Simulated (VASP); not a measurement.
Set up this calculation in VASP 6.6.1, as the native input.

| Item | Value |
| --- | --- |
| Task | single point |
| Functional | PBEsol |
| Potentials or basis | VASP PAW PBE potentials, release 64 (Ni, Ge_d) |
| Cutoff | 520 eV |
| k mesh | 12 × 12 × 8 |
| Occupations | gaussian, width 0.1 eV |
| Spin | no spin polarisation |
| Dipole correction | no |
| Further INCAR settings | ALGO = Fast; EDIFF = 1e-06; NBANDS = 43 |

The structure of Ni2Ge lies in POSCAR:

```
Ni2Ge
1.0
    3.8925235834      0.0000000000      0.0000000000
   -1.9462617917      3.3710243080      0.0000000000
    0.0000000000      0.0000000000      4.9137782405
Ni Ge
4 2
Direct
    0.6666666667      0.3333333333      0.2500000000
    0.3333333333      0.6666666667      0.7500000000
    0.0000000000      0.0000000000      0.0000000000
    0.0000000000      0.0000000000      0.5000000000
    0.6666666667      0.3333333333      0.7500000000
    0.3333333333      0.6666666667      0.2500000000
```

This cell differs from its parent crystal: equal strain along all axes, cell held: -2.0 %.

The input as run:

INCAR

```
SYSTEM = Ni2Ge
  ALGO = Fast
  EDIFF = 1E-6
  ENCUT = 520
  GGA = PS
  ISIF = 2
  ISMEAR = 0
  LASPH = .TRUE.
  LCHARG = .TRUE.
  LELF = .TRUE.
  LREAL = .FALSE.
  LVHAR = .TRUE.
  LWAVE = .FALSE.
  NBANDS = 43
  NELM = 60
  PREC = Accurate
  SIGMA = 0.1
```

KPOINTS

```
k-points
0
G
  12 12 8
  0 0 0
```

Potentials or basis: VASP PAW PBE potentials, release 64 (Ni, Ge_d).

The run is started by

```console
$ cat potpaw_PBE.64/Ni/POTCAR potpaw_PBE.64/Ge_d/POTCAR > POTCAR
$ mpirun -np 1 vasp_std > vasp.out
```

Results of the run:

```yaml
Pressure: 14.4 GPa
Band_gap_on_the_k_mesh: zero (bands 34 and 35 overlap by 3.09 eV)
```

Caveat: the cell differs from its parent crystal (equal strain along all axes, cell held: -2.0 %); the cell stands under pressure; the PAW data sets were made with another functional, which shifts forces and pressure a little.

It took 3.8 min on 1 thread of Intel(R) Xeon(R) Platinum 8488C (Sapphire Rapids), with other jobs on the host, peak memory 0.33 GiB.
